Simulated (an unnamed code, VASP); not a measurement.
Two plane-wave programs on BiTe

```
CELL_PARAMETERS angstrom
2.39925 1.38521 3.30694
-2.39925 1.38521 3.30694
0.00000 -2.77041 3.30694
ATOMIC_POSITIONS crystal
Bi 0.50000 0.50000 0.50000
Te 0.00000 0.00000 0.00000
```

Change from the starting cell: strain +0.0350 x Voigt [0, 0, 1, 0, 0, 0], atoms carried along.

Alike in both runs: task single point; functional PBEsol; k mesh 18 × 18 × 18; occupations gaussian, width 0.15 eV; no spin polarisation.

|  | VASP | unnamed code |
| --- | --- | --- |
| version | VASP 6.6.1 | unnamed code |
| potentials or method | VASP PAW PBE potentials, release 64 (Bi_d, Te) | scalar-relativistic, plane waves, PAW |
| plane-wave cutoff (eV) | 520 | 420 |
| valence electrons in the cell | 21 | 31 |

```csv
,VASP,unnamed code,unnamed code less VASP
gap on the k mesh at the Fermi level (eV),none,none,-
pressure (GPa),-1.4,-1.4,+0.02
"traceless stress, the component that is largest in VASP (GPa)",-0.08,-0.08,+0.003
```

VASP's potentials were made for PBE, not for PBEsol. A gap of «none» marks a metal or a gap that the smearing closes. VASP's potentials hold 21 valence electrons a cell and the unnamed code's 31, so a difference there can come from the potentials and not from the codes.

Spin-orbit coupling is off throughout.

Cost of the runs:

- unnamed code: 26 s of wall time on 1 thread of an Intel Xeon 6975P-C (Granite Rapids), started by `dft run input.yaml --threads 1 --pin off --max-ram 2560MiB --backend cpu --events-out ev --progress --plain --runs-dir out`.

Each time is that of a single run on a host shared with other jobs, which can slow it. A time includes anything else that the run computed. The unnamed code was a development build.
